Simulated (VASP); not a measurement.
Set up this calculation in VASP 6.6.1, as the native input.

| Property | Result |
| --- | --- |
| Task | single point |
| Functional | PBE |
| Potentials or basis | VASP PAW PBE potentials, release 64 (Mg, O, H) |
| Cutoff | 520 eV |
| k mesh | 4 × 4 × 1 |
| Occupations | fermi-dirac, width 0.02 eV |
| Spin | collinear spin, ferromagnetic start |
| Starting moments | [0.0, 0.0, 0.0, 0.0, 0.0, 0.0, 1.0] μB |
| Dipole correction | no |
| Further INCAR settings | ALGO = Normal; EDIFF = 1e-06; NBANDS = 26; NELMDL = -8 |

The structure of Mg3HO3 lies in POSCAR:

```
Mg3HO3
1.0
    2.9800000000      0.0000000000      0.0000000000
    0.0000000000      2.9800000000      0.0000000000
    0.0000000000      0.0000000000     22.0000000000
Mg O H
3 3 1
Direct
    0.0000000000      0.0000000000      0.1542272727
    0.5000000000      0.5000000000      0.2500000000
    0.0000000000      0.0000000000      0.3457727273
    0.5000000000      0.5000000000      0.1542272727
    0.0000000000      0.0000000000      0.2500000000
    0.5000000000      0.5000000000      0.3457727273
    0.0000000000      0.0000000000      0.5775909091
```

One way to write it, as run:

INCAR

```
PREC     = Accurate       # precision mode
ENCUT    = 520            # plane-wave cutoff, eV
EDIFF    = 1E-6           # SCF threshold, eV
ISMEAR   = -1             # smearing method
SIGMA    = 0.02           # smearing width, eV
LREAL    = False          # projectors in reciprocal space
LASPH    = True           # aspherical terms in the spheres
NELM     = 200            # most SCF steps
ALGO     = Normal         # electronic algorithm
ISIF     = 2              # what is computed and relaxed
LWAVE    = False          # write WAVECAR
LCHARG   = True           # write CHGCAR
ISPIN    = 2              # spin polarisation
MAGMOM   = 0 0 0 0 0 0 1  # initial moments
LORBIT   = 11             # projections on sites
GGA      = PE             # functional
LELF     = True           # ELF
LVHAR    = True         
NBANDS   = 26             # bands
GGA_COMPAT= False        
NELMDL   = -8
```

KPOINTS

```
Automatic mesh
0
Gamma
  4 4 1
```

Potentials or basis: VASP PAW PBE potentials, release 64 (Mg, O, H).

Command:

```console
$ cat potpaw_PBE.64/Mg/POTCAR potpaw_PBE.64/O/POTCAR potpaw_PBE.64/H/POTCAR > POTCAR
$ mpirun -np 1 vasp_std > vasp.out
```

It gave:

```
Largest force                                         : 0.568 eV/Å
Band gap on the k mesh                                : 3.21 eV, direct
Net moment                                            : 1.00 μB per cell
Site moments                                          : Mg +0.00, -0.00; O +0.00; H +0.39 μB
Valence electrons inside the program's atomic spheres : Mg 0.37, 0.41; O 5.05, 5.10; H 0.39
```

Caveat: the k points lie up to 0.53 Å⁻¹ apart.

Wall time 4 min on 1 thread of AMD EPYC 7R13, on a shared host, peak memory 0.36 GiB.
